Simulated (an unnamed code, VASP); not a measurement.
One calculation of BP, two programs

Contents of INCAR:

```
ALGO = Normal
EDIFF = 1E-7
EDIFFG = -0.04
ENCUT = 500
GGA = PE
GGA_COMPAT = False
IBRION = 2
ISIF = 3
ISMEAR = 0
LASPH = True
LCHARG = False
LREAL = False
LWAVE = False
NELM = 120
NELMIN = 4
NSW = 90
PREC = Accurate
SIGMA = 0.1
```

KPOINTS

```
k-points
0
Gamma
  6 6 6
```

Contents of POSCAR:

```
BP
1.0
    3.0337960900      0.0000000000      0.0000000000
    0.0000000000      3.0337960900      0.0000000000
    0.0000000000      0.0000000000      3.0337960900
B P
1 1
Direct
    0.0000000000      0.0000000000      0.0000000000
    0.5000000000      0.5000000000      0.5000000000
```

Input for the unnamed code:

```yaml
crystal:
  lattice:
    - [3.03379609, 0.0, 0.0]
    - [0.0, 3.03379609, 0.0]
    - [0.0, 0.0, 3.03379609]
  atoms:
    - { symbol: B, position: [0.0, 0.0, 0.0] }
    - { symbol: P, position: [0.5, 0.5, 0.5] }
basis:
  ecutwfc: 420
kpoints:
  mp_grid: { grid: [6, 6, 6] }
hamiltonian:
  xc: pbe
scf:
  occupations: { method: gaussian, width: 0.1 }
  lower_state_search: "off"
output:
  forces: true
  stress: true
  eigenvalues: true
relax:
  adjacent_minimum: "off"
  f_tol: 0.04
  max_steps: 70
  cell: { stress_tol: 0.4 }
```

Change from the starting cell: species swapped into the BePd type (Pm-3m, No. 221).

Alike in both runs: task relaxation of cell and atoms; functional PBE; k mesh 6 × 6 × 6; occupations gaussian, width 0.1 eV; no spin polarisation.

|  | VASP | unnamed code |
| --- | --- | --- |
| version | VASP 6.6.1 | unnamed code |
| potentials or method | VASP PAW PBE potentials, release 64 (B, P), cutoff 500 eV | scalar-relativistic, plane waves, PAW |
| valence electrons in the cell | 8 | 8 |

The unnamed code gave:

```
gap on the k mesh at the Fermi level, each at its own relaxed structure (eV) : none
relaxed volume (Å³/atom)                                                     : 10.19
relaxed cell length with the largest relative difference (Å)                 : 2.732
```

**Question.** Estimate VASP's values.

**Answer.** gap on the k mesh at the Fermi level, each at its own relaxed structure (eV): none; relaxed volume (Å³/atom): 10.18; relaxed cell length with the largest relative difference (Å): 2.730.

A gap of «none» marks a metal or a gap that the smearing closes.

Noted on VASP's run: the volume moved by over 15 %; too few bands were computed for a metal, which touches its energy and stress.

How long it took:

- unnamed code: 5.3 s of wall time on 1 thread of an Intel Xeon Platinum 8259CL (Skylake/Cascade Lake), started by `dft run input.yaml --threads 1 --pin off --max-ram 2048MiB --backend cpu --events-out ev --progress --plain --runs-dir out`.

Each run was timed once on a host shared with other jobs, which can slow it. The unnamed code's time covers its whole relaxation, of 5 steps. The unnamed code was a development build.
